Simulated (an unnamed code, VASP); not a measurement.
**C17O in VASP and in the unnamed code**

```
CELL_PARAMETERS angstrom
4.92989 0.00000 0.00000
-0.00815 4.41330 0.00000
0.00000 0.00000 23.66503
ATOMIC_POSITIONS crystal
C 0.37457 0.74054 0.16903
C 0.87457 0.74054 0.16903
C 0.12440 0.63660 0.19201
C 0.62440 0.63660 0.19201
C 0.12405 0.42910 0.23805
C 0.62405 0.42910 0.23805
C 0.37388 0.32516 0.26103
C 0.87388 0.32516 0.26103
C 0.37353 0.11265 0.30707
C 0.87353 0.11265 0.30707
C 0.12336 0.00729 0.32900
C 0.62336 0.00729 0.32900
C 0.12299 0.78105 0.37481
C 0.62299 0.78105 0.37481
C 0.37283 0.68268 0.39362
C 0.87283 0.68268 0.39362
C 0.49783 0.43268 0.55631
O 0.49783 0.43268 0.50771
```

Alike in both runs: task single point; functional PBE; dispersion D3(BJ); k mesh 6 × 6 × 1; occupations gaussian, width 0.05 eV; no spin polarisation.

|  | VASP | unnamed code |
| --- | --- | --- |
| version | VASP 6.6.1 | unnamed code |
| potentials or method | VASP PAW PBE potentials, release 64 (C, O) | scalar-relativistic, plane waves, PAW |
| plane-wave cutoff (eV) | 520 | 420 |
| valence electrons in the cell | 74 | 74 |

```csv
,VASP,unnamed code,unnamed code less VASP
gap on the k mesh at the Fermi level (eV),none,none,-
rms of the force components (eV/Å),0.738,0.790,+0.0518
```

A gap of «none» marks a metal or a gap that the smearing closes.

Noted on VASP's run: the standard files for N, O and F lose accuracy on very short bonds.

How long it took:

|  | VASP | unnamed code |
| --- | --- | --- |
| wall time | not given | 99 s |
| run on | 1 core | 1 thread |
| processor | Intel Xeon Platinum 8259CL (Skylake/Cascade Lake) | Arm Neoverse V2 |
| launch command | `mpirun -np 1 vasp_std > vasp.out` | `dft run input.yaml --threads 1 --pin off --max-ram 3072MiB --backend cpu --events-out ev --progress --plain --runs-dir out` |

Each run was timed once on a host shared with other jobs, which can slow it. A run may also have computed things that aren't shown. The unnamed code was a development build. These times show the scale of the cost.
